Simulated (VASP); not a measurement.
# Pt (Fm-3m) in VASP: notebook

Runs on Pt. Level: LDA. Tasks: single point, relaxation of volume and atoms at fixed shape.

Program: VASP 6.6.1. These are calculated values, not measurements. Logs are shortened: lines on timing, memory, paths and dates and some standing lists are left out, and cuts for length are marked.

## 1. The cell of the first run

The structure is cubic, space group Fm-3m (No. 225). The conventional cell has a = 3.896 Å, b = 3.896 Å, c = 3.896 Å, α = 90.00°, β = 90.00°, γ = 90.00°. Pt (site symmetry m-3m) has 12 Pt at 2.75 Å within 3.6 Å.

## 2. Single point, LDA

Input file INCAR:

```
ALGO = Normal
EDIFF = 1E-6
ENCUT = 520
GGA = CA
ISIF = 2
ISMEAR = -1
LASPH = T
LCHARG = F
LREAL = F
LWAVE = F
NBANDS = 28
NELM = 60
PREC = Accurate
SIGMA = 0.05
```

Input file KPOINTS:

```
k-points
0
Gamma
  6 6 6
```

Input file POSCAR:

```
Pt
1.0
    3.8959452132      0.0000000000      0.0000000000
    0.0000000000      3.8959452132      0.0000000000
    0.0000000000      0.0000000000      3.8959452132
Pt
4
Direct
    0.0000000000      0.0000000000      0.0000000000
    0.0000000000      0.5000000000      0.5000000000
    0.5000000000      0.0000000000      0.5000000000
    0.5000000000      0.5000000000      0.0000000000
```

Potentials or basis: VASP PAW LDA potentials, release 64 (Pt).

The run is started by

```console
cat potpaw_LDA.64/Pt/POTCAR > POTCAR
mpirun -np 1 vasp_std > vasp.out
```

OUTCAR:

```text
EDIFF = 1E-6
   ENCUT = 520
   GGA = CA
   ISIF = 2
   ISMEAR = -1
   LASPH = T
   LREAL = F
   NELM = 60
   PREC = Accurate

 ion  position               nearest neighbor table
   1  0.000  0.000  0.000-   2 2.75   3 2.75   4 2.75   2 2.75   3 2.75   2 2.75   4 2.75   2 2.75
                             3 2.75   4 2.75   3 2.75   4 2.75
   2  0.000  0.500  0.500-   1 2.75   3 2.75   4 2.75   1 2.75   4 2.75   1 2.75   3 2.75   1 2.75
                             3 2.75   4 2.75   4 2.75   3 2.75
   3  0.500  0.000  0.500-   1 2.75   2 2.75   4 2.75   1 2.75   4 2.75   2 2.75   4 2.75   4 2.75
                             1 2.75   2 2.75   1 2.75   2 2.75
   4  0.500  0.500  0.000-   1 2.75   2 2.75   3 2.75   2 2.75   3 2.75   1 2.75   3 2.75   3 2.75
                             1 2.75   2 2.75   2 2.75   1 2.75

  LATTYP: Found a simple cubic cell.
 ALAT       =     3.8959452132

  Lattice vectors:

 A1 = (   3.8959452132,   0.0000000000,   0.0000000000)
 A2 = (   0.0000000000,   3.8959452132,   0.0000000000)
 A3 = (   0.0000000000,   0.0000000000,   3.8959452132)

Analysis of symmetry for initial positions (statically):
=====================================================================
 Subroutine PRICEL returns following result:

  LATTYP: Found a face centered cubic cell.
 ALAT       =     3.8959452132

  Lattice vectors:

 A1 = (   1.9479726066,  -1.9479726066,   0.0000000000)
 A2 = (   1.9479726066,   0.0000000000,   1.9479726066)
 A3 = (   0.0000000000,  -1.9479726066,   1.9479726066)

   4 primitive cells build up your supercell.

 Routine SETGRP: Setting up the symmetry group for a
 simple cubic supercell.

 Subroutine GETGRP returns: Found 48 space group operations
 (whereof 48 operations were pure point group operations)
 out of a pool of 48 trial point group operations.

The static configuration has the point symmetry O_h .

Analysis of symmetry for dynamics (positions and initial velocities):
=====================================================================
 Subroutine PRICEL returns following result:

  LATTYP: Found a face centered cubic cell.
 ALAT       =     3.8959452132

  Lattice vectors:

 A1 = (   1.9479726066,  -1.9479726066,   0.0000000000)
 A2 = (   1.9479726066,   0.0000000000,   1.9479726066)
 A3 = (   0.0000000000,  -1.9479726066,   1.9479726066)

   4 primitive cells build up your supercell.

 Routine SETGRP: Setting up the symmetry group for a
 simple cubic supercell.

 Subroutine GETGRP returns: Found 48 space group operations
 (whereof 48 operations were pure point group operations)
 out of a pool of 48 trial point group operations.

The dynamic configuration has the point symmetry O_h .

 Subroutine INISYM returns: Found 48 space group operations
 (whereof 48 operations are pure point group operations),
 and found     4 'primitive' translations

----------------------------------------------------------------------------------------

                                     Primitive cell

  volume of cell :      14.7835

  direct lattice vectors                    reciprocal lattice vectors
     1.947972607 -1.947972607  0.000000000     0.256677121 -0.256677121 -0.256677121
     1.947972607  0.000000000  1.947972607     0.256677121  0.256677121  0.256677121
     0.000000000 -1.947972607  1.947972607    -0.256677121 -0.256677121  0.256677121

  length of vectors
     2.754849279  2.754849279  2.754849279     0.444577814  0.444577814  0.444577814

  position of ions in fractional coordinates (direct lattice)
     0.000000000  0.000000000  0.000000000

  ion indices of the primitive-cell ions
   primitive index   ion index
                 1           1

----------------------------------------------------------------------------------------

 KPOINTS: k-points

Automatic generation of k-mesh.
 Grid dimensions read from file:
 generate k-points for:    6    6    6

 Generating k-lattice:

  Cartesian coordinates                     Fractional coordinates (reciprocal lattice)
     0.042779520  0.000000000  0.000000000     0.166666667  0.000000000  0.000000000
     0.000000000  0.042779520  0.000000000     0.000000000  0.166666667  0.000000000
     0.000000000  0.000000000  0.042779520     0.000000000  0.000000000  0.166666667

  Length of vectors
     0.042779520  0.042779520  0.042779520

  Shift w.r.t. Gamma in fractional coordinates (k-lattice)
     0.000000000  0.000000000  0.000000000

 Subroutine IBZKPT returns following result:
 ===========================================

 Found     20 irreducible k-points:

 Following reciprocal coordinates:
            Coordinates               Weight
  0.000000  0.000000  0.000000      1.000000
  0.166667  0.000000  0.000000      6.000000
  0.333333  0.000000  0.000000      6.000000
  0.500000  0.000000  0.000000      3.000000
  0.166667  0.166667  0.000000     12.000000
  0.333333  0.166667  0.000000     24.000000
[... 12 lines left out ...]
  0.500000  0.500000  0.333333      6.000000
  0.500000  0.500000  0.500000      1.000000
   k-points           NKPTS =     20   k-points in BZ     NKDIM =     20   number of bands    NBANDS=     28
   number of dos      NEDOS =    301   number of ions     NIONS =      4
   total plane-waves  NPLWV =  27000
   dimension x,y,z NGX =    30 NGY =   30 NGZ =   30
   dimension x,y,z NGXF=    60 NGYF=   60 NGZF=   60
   ions per type =               4
   NGX,Y,Z   is equivalent  to a cutoff of  12.80, 12.80, 12.80 a.u.
   NGXF,Y,Z  is equivalent  to a cutoff of  25.60, 25.60, 25.60 a.u.
 SYSTEM =  unknown system
   PREC   = accura    normal or accurate (medium, high low for compatibility)
   ISTART =      0    job   : 0-new  1-cont  2-samecut
   ICHARG =      2    charge: 1-file 2-atom 10-const
   ISPIN  =      1    spin polarized calculation?
   LNONCOLLINEAR =      F non collinear calculations
   LSORBIT =      F    spin-orbit coupling
   LASPH  =      T    aspherical Exc in radial PAW
   ENCUT  =  520.0 eV  38.22 Ry    6.18 a.u.   7.24  7.24  7.24*2*pi/ulx,y,z
   NELM   =     60;   NELMIN=  2; NELMDL= -5     # of ELM steps
   EDIFF  = 0.1E-05   stopping-criterion for ELM
   LREAL  =      F    real-space projection
   EDIFFG = 0.1E-04   stopping-criterion for IOM
   NSW    =      0    number of steps for IOM
   IBRION =     -1    ionic relax: 0-MD 1-quasi-New 2-CG
   NFREE  =      0    steps in history (QN), initial steepest desc. (CG)
   ISIF   =      2    stress and relaxation
   ISYM   =      2    0-nonsym 1-usesym 2-fastsym
   POTIM  = 0.5000    time-step for ionic-motion
   TEBEG  =    0.0;   TEEND  =   0.0 temperature during run
   PSTRESS=    0.0 pullay stress
   NELECT =      40.0000    total number of electrons
   NUPDOWN=      -1.0000    fix difference up-down
   EMIN   =  10.00;   EMAX   =-10.00  energy-range for DOS
   EFERMI =   0.00;   METHOD = LEGACY
   ISMEAR =    -1;   SIGMA  =   0.05  broadening in eV -4-tet -1-fermi 0-gaus
   EFERMI_NEDOS =   21; number of points for ismear=-14 and -15
   IALGO  =     38    algorithm
   IMIX   =      4    mixing-type and parameters
     AMIX     =   0.40;   BMIX     =  1.00
     AMIX_MAG =   1.60;   BMIX_MAG =  1.00
  volume/ion in A,a.u.               =      14.78        99.76
  Fermi-wavevector in a.u.,A,eV,Ry     =   1.437083  2.715694 28.098872  2.065209
  Thomas-Fermi vector in A             =   2.556200
   LORBIT       =      0    0 simple, 1 ext, 2 COOP (PROOUT), +10 PAW based schemes
   GGA     = CA    functional components
   LHFCALC =     F    Hartree Fock is set to
   AEXX    =    0.0000 exact exchange contribution
   IVDW    =     0    specifies the selected vdW correction
   LEPSILON=     F    determine dielectric tensor
   LRPA    =     F    only Hartree local field effects (RPA)
 non-spin polarized calculation
  energy-cutoff  :      520.00
  volume of cell :       59.13
 maximum number of plane-waves:      1622
 NGX is ok and might be reduce to    30

 number of electron      39.9999999 magnetization

 Free energy of the ion-electron system (eV)
  ---------------------------------------------------
  ext. energy  EPLUGINS =         0.00000000
  ---------------------------------------------------
  free energy    TOTEN  =       -30.00493450 eV

  energy without entropy =      -29.92118539  energy(sigma->0) =      -29.96305995

 E-fermi :  11.5611     XC(G=0): -13.8016

 val. band max:       11.5589354757   @ k =   0.1667   0.1667   0.0000
 cond. band min:      11.5616106407   @ k =   0.1667   0.0000   0.0000
 fundamental gap:      0.0026751650
 Fermi energy:        11.5611073202

 k-point     1 :       0.0000    0.0000    0.0000
  band No.  band energies     occupation
      1       1.0595      2.00000
      2       4.2157      2.00000
      3       4.2157      2.00000
      4       4.2157      2.00000
      5       4.6724      2.00000
      6       4.6724      2.00000
[... 20 lines left out ...]
     27      20.6248      0.00000
     28      22.9320      0.00000

 k-point     2 :       0.1667    0.0000    0.0000
  band No.  band energies     occupation
      1       1.4385      2.00000
      2       4.3547      2.00000
      3       4.4937      2.00000
      4       4.4937      2.00000
      5       4.8293      2.00000
      6       4.9152      2.00000
[... 20 lines left out ...]
     27      22.6389      0.00000
     28      22.6390      0.00000

 k-point     3 :       0.3333    0.0000    0.0000
  band No.  band energies     occupation
      1       2.4979      2.00000
      2       4.5205      2.00000
      3       5.1904      2.00000
      4       5.1904      2.00000
      5       5.2792      2.00000
      6       5.6358      2.00000
[... 20 lines left out ...]
     27      21.6500      0.00000
     28      21.6500      0.00000

 k-point     4 :       0.5000    0.0000    0.0000
  band No.  band energies     occupation
      1       3.8625      2.00000
      2       3.8625      2.00000
      3       5.6727      2.00000
      4       5.6727      2.00000
      5       5.9525      2.00000
      6       5.9525      2.00000
[... 20 lines left out ...]
     27      19.9032      0.00000
     28      19.9032      0.00000

 k-point     5 :       0.1667    0.1667    0.0000
  band No.  band energies     occupation
      1       1.7985      2.00000
      2       4.6426      2.00000
      3       4.6426      2.00000
      4       4.6628      2.00000
      5       5.0600      2.00000
      6       5.0600      2.00000
[... 20 lines left out ...]
     27      21.6041      0.00000
     28      22.3486      0.00000

 k-point     6 :       0.3333    0.1667    0.0000
  band No.  band energies     occupation
      1       2.8068      2.00000
      2       4.8237      2.00000
      3       5.2142      2.00000
      4       5.3800      2.00000
      5       5.4730      2.00000
      6       5.7406      2.00000
[... 339 lines left out ...]
      5       6.9314      2.00000
      6       6.9314      2.00000
[... 20 lines left out ...]
     27      18.1062      0.00000
     28      21.9963      0.00000

 k-point    18 :       0.5000    0.3333    0.3333
  band No.  band energies     occupation
      1       4.1700      2.00000
      2       4.1700      2.00000
      3       4.6099      2.00000
      4       4.6099      2.00000
      5       7.0236      2.00000
      6       7.0236      2.00000
[... 20 lines left out ...]
     27      19.9974      0.00000
     28      19.9974      0.00000

 k-point    19 :       0.5000    0.5000    0.3333
  band No.  band energies     occupation
      1       4.1977      2.00000
      2       4.1977      2.00000
      3       4.1977      2.00000
      4       4.1977      2.00000
      5       7.4108      2.00000
      6       7.4108      2.00000
[... 20 lines left out ...]
     27      18.2626      0.00000
     28      18.2626      0.00000

 k-point    20 :       0.5000    0.5000    0.5000
  band No.  band energies     occupation
      1       3.9632      2.00000
      2       3.9632      2.00000
      3       3.9632      2.00000
      4       3.9632      2.00000
      5       7.5409      2.00000
      6       7.5409      2.00000
[... 20 lines left out ...]
     27      17.5241      0.00000
     28      17.5241      0.00000

------------------------ aborting loop because EDIFF is reached ----------------------------------------

  FORCE on cell =-STRESS in cart. coord.  units (eV):
  Direction    XX          YY          ZZ          XY          YZ          ZX
  --------------------------------------------------------------------------------------
  -------------------------------------------------------------------------------------
  Total        0.3039142      0.3039142      0.3039142      0.0000000     -0.0000000      0.0000000
  in kB        8.2342323      8.2342323      8.2342323      0.0000000     -0.0000000      0.0000000
  external PRESSURE =       8.2342323 kB  Pullay stress =       0.0000000 kB

 VOLUME and BASIS-vectors are now :
 -----------------------------------------------------------------------------
  energy-cutoff  :      520.00
  volume of cell :       59.13
      direct lattice vectors                 reciprocal lattice vectors
     3.895945213  0.000000000  0.000000000     0.256677121  0.000000000  0.000000000
     0.000000000  3.895945213  0.000000000     0.000000000  0.256677121  0.000000000
     0.000000000  0.000000000  3.895945213     0.000000000  0.000000000  0.256677121

 POSITION                                       TOTAL-FORCE (eV/Angst)
 -----------------------------------------------------------------------------------
      0.00000      0.00000      0.00000        -0.000000     -0.000000      0.000000
      0.00000      1.94797      1.94797         0.000000     -0.000000     -0.000000
      1.94797      0.00000      1.94797         0.000000      0.000000     -0.000000
      1.94797      1.94797      0.00000        -0.000000      0.000000      0.000000
 -----------------------------------------------------------------------------------
    total drift:                                0.000000      0.000000     -0.000000

  FREE ENERGIE OF THE ION-ELECTRON SYSTEM (eV)
  ---------------------------------------------------
  free  energy   TOTEN  =       -30.0049345015 eV

  energy  without entropy=      -29.9211853940  energy(sigma->0) =      -29.96305995
```

Wall time 11 s (1 thread of Intel Xeon 6975P-C (Granite Rapids), shared host); peak memory 0.16 GiB.

Results:

```yaml
Free_energy: -30.0049 eV
Pressure: 0.8 GPa
Band_gap_on_the_k_mesh: zero (bands 20 and 21 overlap by 0.98 eV)
```

Levels at points of the mesh, in eV from the Fermi level:
| k point | band 18 | band 19 | band 20 | band 21 | band 22 | band 23 |
| --- | --- | --- | --- | --- | --- | --- |
| (0.00, 0.00, 0.00) | 0.50 | 0.50 | 0.50 | 0.50 | 1.70 | 1.70 |
| (0.50, 0.00, 0.00) | -2.10 | -0.90 | -0.90 | 0.50 | 0.50 | 7.20 |
| (0.50, 0.50, 0.00) | -1.83 | -1.83 | -1.83 | 1.90 | 1.90 | 1.90 |
| (0.50, 0.50, 0.50) | 0.03 | 0.03 | 0.03 | 0.03 | 0.03 | 0.03 |

Caveat: spin-orbit coupling is left out, which moves the levels of the heavy elements.

(Continued in part 2 of 2.)
